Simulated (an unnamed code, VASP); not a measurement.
# One calculation of HfSi2, two programs

```xyz
12
Lattice="3.6361 0.0000 0.0000 0.0000 3.6500 0.0000 0.0000 0.0000 27.7618" Properties=species:S:1:pos:R:3 pbc="T T T"
Si    2.7271    0.0000    7.6830
Si    0.9090    0.0000   10.2959
Si    2.7271    1.8250   10.3040
Si    0.9090    1.8250   13.0819
Si    2.7271    1.8250   14.6800
Si    0.9090    1.8250   17.4579
Si    2.7271    0.0000   17.4659
Si    0.9090    0.0000   20.0789
Hf    0.9090    1.8250    8.2334
Hf    2.7271    0.0000   12.3938
Hf    0.9090    0.0000   15.3681
Hf    2.7271    1.8250   19.5284
```

Alike in both runs: functional PBEsol; k mesh 10 × 10 × 1; occupations gaussian, width 0.1 eV; no spin polarisation.

The unnamed code relaxed the structure, and its values are those at the end. VASP's run is a single point on that final structure, the one shown.

```csv
,VASP,unnamed code
version,VASP 6.6.1,unnamed code
potentials or method,"VASP PAW PBE potentials, release 64 (Si, Hf_pv)","scalar-relativistic, plane waves, PAW"
plane-wave cutoff (eV),520,420
valence electrons in the cell,72,136
```

|  | VASP | unnamed code | unnamed code less VASP |
| --- | --- | --- | --- |
| gap on the k mesh at the Fermi level (eV) | none | none | - |
| rms of the force components (eV/Å) | 0.007 | 0.005 | -0.0019 |

VASP's potentials were made for PBE, not for PBEsol. A gap of «none» marks a metal or a gap that the smearing closes. The functional is the same, so the differences come from potentials, cutoffs and numerics. VASP's potentials hold 72 valence electrons a cell and the unnamed code's 136, so a difference there can come from the potentials and not from the codes. The unnamed code's warnings: xc potential rough in thin density.

Neither program's run includes spin-orbit coupling.

Cost of the runs:

- unnamed code: 9.8 min of wall time on 1 thread of an AMD EPYC 7R43 (Zen 3), started by `dft run input.yaml --threads 1 --pin off --max-ram 2560MiB --backend cpu --events-out ev --progress --plain --runs-dir out`.

Each run was timed once on a host shared with other jobs, which can slow it. The unnamed code's time covers its whole relaxation, of 4 steps. The unnamed code was a development build. These times show the scale of the cost.
